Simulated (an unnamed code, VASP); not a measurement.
# One calculation of As2Pt, two programs

Contents of INCAR:

```
PREC = Accurate
ENCUT = 500
EDIFF = 1E-6
ISMEAR = 0
SIGMA = 0.01
LREAL = F
LASPH = T
NELM = 120
ALGO = Normal
ISIF = 2
LWAVE = F
LCHARG = F
GGA = PE
NBANDS = 52
GGA_COMPAT = F
```

Contents of KPOINTS:

```
Automatic mesh
0
Gamma
  4 4 4
```

The input POSCAR:

```
As2Pt
1.0
    5.9339067015      0.0000000000      0.0000000000
    0.0000000000      5.9339067015      0.0000000000
    0.0000000000      0.0000000000      5.9339067015
As Pt
8 4
Direct
    0.3835127539      0.3835127539      0.3835127539
    0.1164872461      0.6164872461      0.8835127539
    0.8835127539      0.1164872461      0.6164872461
    0.6164872461      0.8835127539      0.1164872461
    0.6164872461      0.6164872461      0.6164872461
    0.8835127539      0.3835127539      0.1164872461
    0.1164872461      0.8835127539      0.3835127539
    0.3835127539      0.1164872461      0.8835127539
    0.0000000000      0.0000000000      0.0000000000
    0.5000000000      0.0000000000      0.5000000000
    0.5000000000      0.5000000000      0.0000000000
    0.0000000000      0.5000000000      0.5000000000
```

Input for the unnamed code:

```yaml
crystal:
  lattice:
    - [5.9339067015, 0.0, 0.0]
    - [0.0, 5.9339067015, 0.0]
    - [0.0, 0.0, 5.9339067015]
  atoms:
    - { symbol: As, position: [0.3835127539, 0.3835127539, 0.3835127539] }
    - { symbol: As, position: [0.1164872461, 0.6164872461, 0.8835127539] }
    - { symbol: As, position: [0.8835127539, 0.1164872461, 0.6164872461] }
    - { symbol: As, position: [0.6164872461, 0.8835127539, 0.1164872461] }
    - { symbol: As, position: [0.6164872461, 0.6164872461, 0.6164872461] }
    - { symbol: As, position: [0.8835127539, 0.3835127539, 0.1164872461] }
    - { symbol: As, position: [0.1164872461, 0.8835127539, 0.3835127539] }
    - { symbol: As, position: [0.3835127539, 0.1164872461, 0.8835127539] }
    - { symbol: Pt, position: [0.0, 0.0, 0.0] }
    - { symbol: Pt, position: [0.5, 0.0, 0.5] }
    - { symbol: Pt, position: [0.5, 0.5, 0.0] }
    - { symbol: Pt, position: [0.0, 0.5, 0.5] }
kpoints:
  mp_grid: { grid: [4, 4, 4] }
hamiltonian:
  xc: pbe
scf:
  occupations: { method: fixed }
  n_extra_bands: 7
output:
  forces: true
  stress: true
  eigenvalues: true
```

Alike in both runs: task single point; functional PBE; k mesh 4 × 4 × 4; no spin polarisation.

|  | VASP | unnamed code |
| --- | --- | --- |
| version | VASP 6.6.1 | unnamed code |
| potentials or method | VASP PAW PBE potentials, release 64 (As, Pt) | plane waves, PAW |
| plane-wave cutoff (eV) | 500 | 420 |
| occupations | gaussian, width 0.01 eV | fixed |
| valence electrons in the cell | 80 | 192 |

|  | VASP | unnamed code | unnamed code less VASP |
| --- | --- | --- | --- |
| gap on the k mesh at the Fermi level (eV) | 0.60 | 0.61 | +0.006 |
| pressure (GPa) | 10.0 | 9.9 | -0.10 |
| rms of the force components (eV/Å) | 0.061 | 0.041 | -0.0208 |

Atom by atom the forces differ by 0.021 eV/Å (rms over components). VASP's potentials hold 80 valence electrons a cell and the unnamed code's 192, so a difference there can come from the potentials and not from the codes.

Neither program's run includes spin-orbit coupling.

Run times:

|  | unnamed code | VASP |
| --- | --- | --- |
| wall time | 6.2 s | not given |
| run on | 2 threads | 1 core |
| processor | Arm Neoverse V2 | virtual AMD Turin |
| launch command | `dft run input.yaml --threads 2 --pin off --max-ram 3686MiB --backend cpu --events-out ev --progress --plain --runs-dir out` | `mpirun -np 1 vasp_std > vasp.out` |

Each run was timed once on a host shared with other jobs, which can slow it. A time includes anything else that the run computed. The unnamed code was a development build.
